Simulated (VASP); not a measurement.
# BAs in VASP: single point with PBE+D3(BJ)

Aim: the single point of BAs with PBE+D3(BJ).

All numbers are computed with VASP 6.6.1; they aren't measurements. Logs are shortened: lines on timing, memory, paths and dates and some standing lists are left out, and cuts for length are marked.

**1. The cell of the first run**

The cell holds a slab with vacuum, 4 atoms: a = 3.375 Å, b = 3.375 Å, c = 17.500 Å, α = 90.00°, β = 90.00°, γ = 120.00°.

**2. Single point, PBE+D3(BJ) (layers slid over each other, then relaxed in part)**

INCAR

```
PREC = Accurate
ENCUT = 420
EDIFF = 1E-6
ISMEAR = 0
SIGMA = 0.05
LREAL = False
LASPH = True
NELM = 120
ALGO = Normal
ISIF = 2
LWAVE = False
LCHARG = True
LDIPOL = True
IDIPOL = 3
DIPOL = 0.5 0.5 0.372
GGA = PE
IVDW = 12
LELF = True
LVHAR = True
LVACPOTAV = True
NBANDS = 16
GGA_COMPAT = False
NELMDL = -8
```

KPOINTS

```
regular mesh
0
Gamma
  9 9 1
```

POSCAR

```
BAs
1.0
    3.3752581598      0.0000000000      0.0000000000
   -1.6876290799      2.9230593107      0.0000000000
    0.0000000000      0.0000000000     17.5000000000
B As
2 2
Direct
    0.3333333333      0.6666666667      0.2567553419
    0.6666666667      1.3333333333      0.4863905323
    0.6666666667      0.3333333333      0.2571428571
    0.3333333333      1.6666666667      0.4860576821
```

Potentials or basis: VASP PAW PBE potentials, release 64 (B, As).

Started as:

```console
$ cat potpaw_PBE.64/B/POTCAR potpaw_PBE.64/As/POTCAR > POTCAR
$ mpirun -np 1 vasp_std > vasp.out
```

OUTCAR:

```text
PREC = Accurate
   ENCUT = 420
   EDIFF = 1E-6
   ISMEAR = 0
   LREAL = False
   LASPH = True
   NELM = 120
   ISIF = 2
   GGA = PE
   IVDW = 12
   NELMDL = -8
 IVDW          = 12

 ion  position               nearest neighbor table
   1  0.333  0.667  0.257-   3 1.95   3 1.95   3 1.95
   2  0.667  0.333  0.486-   4 1.95   4 1.95   4 1.95
   3  0.667  0.333  0.257-   1 1.95   1 1.95   1 1.95
   4  0.333  0.667  0.486-   2 1.95   2 1.95   2 1.95

  LATTYP: Found a hexagonal cell.
 ALAT       =     3.3752581598
 C/A-ratio  =     5.1847885914

  Lattice vectors:

 A1 = (   3.3752581598,   0.0000000000,   0.0000000000)
 A2 = (  -1.6876290799,   2.9230593107,   0.0000000000)
 A3 = (   0.0000000000,   0.0000000000,  17.5000000000)

Analysis of symmetry for initial positions (statically):
=====================================================================
 Subroutine PRICEL returns:
 Original cell was already a primitive cell.

 Routine SETGRP: Setting up the symmetry group for a
 hexagonal supercell.

 Subroutine GETGRP returns: Found  6 space group operations
 (whereof  6 operations were pure point group operations)
 out of a pool of 24 trial point group operations.

The static configuration has the point symmetry C_3v.

Analysis of symmetry for dynamics (positions and initial velocities):
=====================================================================
 Subroutine PRICEL returns:
 Original cell was already a primitive cell.

 Routine SETGRP: Setting up the symmetry group for a
 hexagonal supercell.

 Subroutine GETGRP returns: Found  6 space group operations
 (whereof  6 operations were pure point group operations)
 out of a pool of 24 trial point group operations.

The dynamic configuration has the point symmetry C_3v.

 Subroutine INISYM returns: Found  6 space group operations
 (whereof  6 operations are pure point group operations),
 and found     1 'primitive' translations

----------------------------------------------------------------------------------------

                                     Primitive cell

  volume of cell :     172.6564

  direct lattice vectors                    reciprocal lattice vectors
     3.375258160  0.000000000  0.000000000     0.296273634  0.171053662  0.000000000
    -1.687629080  2.923059311  0.000000000     0.000000000  0.342107324  0.000000000
     0.000000000  0.000000000 17.500000000     0.000000000  0.000000000  0.057142857

  length of vectors
     3.375258160  3.375258160 17.500000000     0.342107324  0.342107324  0.057142857

  position of ions in fractional coordinates (direct lattice)
     0.333333333  0.666666667  0.256755342
     0.666666667  0.333333333  0.486390532
     0.666666667  0.333333333  0.257142857
     0.333333333  0.666666667  0.486057682

  ion indices of the primitive-cell ions
   primitive index   ion index
                 1           1
                 2           2
                 3           3
                 4           4

----------------------------------------------------------------------------------------

 KPOINTS: regular mesh

Automatic generation of k-mesh.
 Grid dimensions read from file:
 generate k-points for:    9    9    1

 Generating k-lattice:

  Cartesian coordinates                     Fractional coordinates (reciprocal lattice)
     0.032919293  0.019005962  0.000000000     0.111111111  0.000000000  0.000000000
     0.000000000  0.038011925  0.000000000     0.000000000  0.111111111  0.000000000
     0.000000000  0.000000000  0.057142857     0.000000000  0.000000000  1.000000000

  Length of vectors
     0.038011925  0.038011925  0.057142857

  Shift w.r.t. Gamma in fractional coordinates (k-lattice)
     0.000000000  0.000000000  0.000000000

 Subroutine IBZKPT returns following result:
 ===========================================

 Found     12 irreducible k-points:

 Following reciprocal coordinates:
            Coordinates               Weight
  0.000000  0.000000  0.000000      1.000000
  0.111111  0.000000  0.000000      6.000000
  0.222222  0.000000  0.000000      6.000000
  0.333333 -0.000000  0.000000      6.000000
  0.444444  0.000000  0.000000      6.000000
  0.111111  0.111111  0.000000      6.000000
  0.222222  0.111111  0.000000     12.000000
  0.333333  0.111111  0.000000     12.000000
  0.444444  0.111111  0.000000      6.000000
  0.222222  0.222222  0.000000      6.000000
  0.333333  0.222222  0.000000     12.000000
  0.333333  0.333333  0.000000      2.000000
   k-points           NKPTS =     12   k-points in BZ     NKDIM =     12   number of bands    NBANDS=     16
   number of dos      NEDOS =    301   number of ions     NIONS =      4
   total plane-waves  NPLWV =  69120
   dimension x,y,z NGX =    24 NGY =   24 NGZ =  120
   dimension x,y,z NGXF=    48 NGYF=   48 NGZF=  240
   ions per type =               2   2
   NGX,Y,Z   is equivalent  to a cutoff of  11.82, 11.82, 11.40 a.u.
   NGXF,Y,Z  is equivalent  to a cutoff of  23.64, 23.64, 22.80 a.u.
 SYSTEM =  unknown system
   PREC   = accura    normal or accurate (medium, high low for compatibility)
   ISTART =      0    job   : 0-new  1-cont  2-samecut
   ICHARG =      2    charge: 1-file 2-atom 10-const
   ISPIN  =      1    spin polarized calculation?
   LNONCOLLINEAR =      F non collinear calculations
   LSORBIT =      F    spin-orbit coupling
   LASPH  =      T    aspherical Exc in radial PAW
   ENCUT  =  420.0 eV  30.87 Ry    5.56 a.u.   5.64  5.64 29.24*2*pi/ulx,y,z
   NELM   =    120;   NELMIN=  2; NELMDL= -8     # of ELM steps
   EDIFF  = 0.1E-05   stopping-criterion for ELM
   LREAL  =      F    real-space projection
   EDIFFG = 0.1E-04   stopping-criterion for IOM
   NSW    =      0    number of steps for IOM
   IBRION =     -1    ionic relax: 0-MD 1-quasi-New 2-CG
   NFREE  =      0    steps in history (QN), initial steepest desc. (CG)
   ISIF   =      2    stress and relaxation
   ISYM   =      2    0-nonsym 1-usesym 2-fastsym
   POTIM  = 0.5000    time-step for ionic-motion
   TEBEG  =    0.0;   TEEND  =   0.0 temperature during run
   PSTRESS=    0.0 pullay stress
   NELECT =      16.0000    total number of electrons
   NUPDOWN=      -1.0000    fix difference up-down
   EMIN   =  10.00;   EMAX   =-10.00  energy-range for DOS
   EFERMI =   0.00;   METHOD = LEGACY
   ISMEAR =     0;   SIGMA  =   0.05  broadening in eV -4-tet -1-fermi 0-gaus
   EFERMI_NEDOS =   21; number of points for ismear=-14 and -15
   IALGO  =     38    algorithm
   IMIX   =      4    mixing-type and parameters
     AMIX     =   0.40;   BMIX     =  1.00
     AMIX_MAG =   1.60;   BMIX_MAG =  1.00
  volume/ion in A,a.u.               =      43.16       291.29
  Fermi-wavevector in a.u.,A,eV,Ry     =   0.740833  1.399972  7.467343  0.548834
  Thomas-Fermi vector in A             =   1.835330
   LORBIT       =      0    0 simple, 1 ext, 2 COOP (PROOUT), +10 PAW based schemes
   GGA     = PE    functional components
   LHFCALC =     F    Hartree Fock is set to
   AEXX    =    0.0000 exact exchange contribution
   IVDW    =    12    specifies the selected vdW correction
   LEPSILON=     F    determine dielectric tensor
   LRPA    =     F    only Hartree local field effects (RPA)
 non-spin polarized calculation
 Gauss-broadening in eV      SIGMA  =   0.05
  energy-cutoff  :      420.00
  volume of cell :      172.66
 maximum number of plane-waves:      3407
 NGX is ok and might be reduce to    24
   NGX = 11   NGY = 11   NGZ = 59

 dipolmoment           0.000000      0.000000      0.000008 electrons x Angstroem

 number of electron      15.9999998 magnetization

 dipolmoment           0.000000      0.000000     -0.000008 electrons x Angstroem

 Free energy of the ion-electron system (eV)
  ---------------------------------------------------
  ext. energy  EPLUGINS =         0.00000000
  ---------------------------------------------------
  free energy    TOTEN  =       -21.24846935 eV

  energy without entropy =      -21.24846935  energy(sigma->0) =      -21.24846935

 E-fermi :  -1.4497     XC(G=0):  -4.4338

 val. band max:       -1.7020393848   @ k =   0.3333   0.3333   0.0000
 cond. band min:      -0.6504010793   @ k =   0.3333   0.3333   0.0000
 fundamental gap:      1.0516383055
 Fermi energy:        -1.4496873267

 k-point     1 :       0.0000    0.0000    0.0000
  band No.  band energies     occupation
      1     -15.4551      2.00000
      2     -15.3450      2.00000
      3      -5.9519      2.00000
      4      -5.0423      2.00000
      5      -3.0832      2.00000
      6      -3.0832      2.00000
[... 8 lines left out ...]
     15       3.3389      0.00000
     16       3.3389      0.00000

 k-point     2 :       0.1111    0.0000    0.0000
  band No.  band energies     occupation
      1     -15.2828      2.00000
      2     -15.1739      2.00000
      3      -5.7559      2.00000
      4      -4.8511      2.00000
      5      -4.1413      2.00000
      6      -4.0872      2.00000
[... 8 lines left out ...]
     15       3.9875      0.00000
     16       4.0253      0.00000

 k-point     3 :       0.2222    0.0000    0.0000
  band No.  band energies     occupation
      1     -14.7772      2.00000
      2     -14.6723      2.00000
      3      -6.1535      2.00000
      4      -6.0844      2.00000
      5      -5.1754      2.00000
      6      -4.2859      2.00000
[... 8 lines left out ...]
     15       4.4846      0.00000
     16       5.6511      0.00000
[... 134 lines left out ...]
 k-point    11 :       0.3333    0.2222    0.0000
  band No.  band energies     occupation
      1     -12.8111      2.00000
      2     -12.7550      2.00000
      3      -9.3709      2.00000
      4      -9.3219      2.00000
      5      -6.9719      2.00000
      6      -6.8938      2.00000
[... 8 lines left out ...]
     15       5.9370      0.00000
     16       6.6368      0.00000

 k-point    12 :       0.3333    0.3333    0.0000
  band No.  band energies     occupation
      1     -12.4728      2.00000
      2     -12.4727      2.00000
      3      -9.4607      2.00000
      4      -9.4606      2.00000
      5      -7.6061      2.00000
      6      -7.5193      2.00000
[... 8 lines left out ...]
     15       6.7550      0.00000
     16       7.7751      0.00000

------------------------ aborting loop because EDIFF is reached ----------------------------------------

 Edisp (eV)   -0.69805

 E8    (eV) :    -0.2844

  FORCE on cell =-STRESS in cart. coord.  units (eV):
  Direction    XX          YY          ZZ          XY          YZ          ZX
  --------------------------------------------------------------------------------------
  -------------------------------------------------------------------------------------
  Total       0.17298     0.17298    -0.01977     0.00000     0.00000     0.00000
  in kB       1.60518     1.60518    -0.18349     0.00000     0.00000     0.00000
  external pressure =        1.01 kB  Pullay stress =        0.00 kB

 VOLUME and BASIS-vectors are now :
 -----------------------------------------------------------------------------
  energy-cutoff  :      420.00
  volume of cell :      172.66
      direct lattice vectors                 reciprocal lattice vectors
     3.375258160  0.000000000  0.000000000     0.296273634  0.171053662  0.000000000
    -1.687629080  2.923059311  0.000000000     0.000000000  0.342107324  0.000000000
     0.000000000  0.000000000 17.500000000     0.000000000  0.000000000  0.057142857

 POSITION                                       TOTAL-FORCE (eV/Angst)
 -----------------------------------------------------------------------------------
     -0.00000      1.94871      4.49322        -0.000000      0.000000      0.000414
      1.68763      0.97435      8.51183         0.000000     -0.000000      0.000332
      1.68763      0.97435      4.50000         0.000000     -0.000000     -0.001084
     -0.00000      1.94871      8.50601         0.000000     -0.000000      0.000339
 -----------------------------------------------------------------------------------
    total drift:                                0.000000      0.000000      0.000209

  FREE ENERGIE OF THE ION-ELECTRON SYSTEM (eV)
  ---------------------------------------------------
  free  energy   TOTEN  =       -21.9465199632 eV

  energy  without entropy=      -21.9465199632  energy(sigma->0) =      -21.94651996

 vacuum level on the upper side and lower side of the slab         3.383         3.383
```

Wall time 88 s (1 thread of Intel Xeon 8481C, shared host); peak memory 0.25 GiB.

What came out:

```yaml
Free_energy: -21.9465 eV
Band_gap_on_the_k_mesh: 1.05 eV
Dispersion_energy_per_atom: -0.175 eV
```

Caveat: the cell differs from its parent crystal (layers slid over each other, then relaxed in part).
